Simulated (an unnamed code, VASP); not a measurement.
One calculation of Ga2O3, two programs

```
CELL_PARAMETERS angstrom
2.54211 1.46769 4.57025
-2.54211 1.46769 4.57025
0.00000 -2.93537 4.57025
ATOMIC_POSITIONS crystal
Ga 0.85546 0.85546 0.85546
Ga 0.64454 0.64454 0.64454
Ga 0.14454 0.14454 0.14454
Ga 0.35546 0.35546 0.35546
O 0.75000 0.44646 0.05354
O 0.44646 0.05354 0.75000
O 0.05354 0.75000 0.44646
O 0.25000 0.55354 0.94646
O 0.94646 0.25000 0.55354
O 0.55354 0.94646 0.25000
```

Change from the starting cell: hydrostatic strain +2.0%.

Alike in both runs: task single point; functional r2SCAN; k mesh 6 × 6 × 6; no spin polarisation.

```csv
,VASP,unnamed code
version,VASP 6.6.1,unnamed code
potentials or method,"VASP PAW PBE potentials, release 64 (Ga_d, O)","plane waves, PAW"
plane-wave cutoff (eV),520,500
occupations,"gaussian, width 0.01 eV",fixed
valence electrons in the cell,88,88
```

The unnamed code gave:

* gap on the k mesh at the Fermi level (eV): 2.90
* pressure (GPa): -12.3
* traceless stress, the component that is largest in VASP (GPa): 0.98
* rms of the force components (eV/Å): 0.001

Q: Estimate VASP's values.

A: gap on the k mesh at the Fermi level (eV): 2.89; pressure (GPa): -10.9; traceless stress, the component that is largest in VASP (GPa): 0.65; rms of the force components (eV/Å): 0.019.

VASP's potentials were made for PBE, not for r2SCAN. Atom by atom the forces differ by 0.020 eV/Å (rms over components).

Run times:

- unnamed code: 9.9 s of wall time on 2 threads of an AMD EPYC 7R13 (Zen 3), started by `dft run input.yaml --threads 2 --pin off --max-ram 29491MiB --backend cpu --events-out ev --progress --plain --runs-dir out`.

Each run was timed once on a host shared with other jobs, which can slow it. A time includes anything else that the run computed. The unnamed code was a development build.
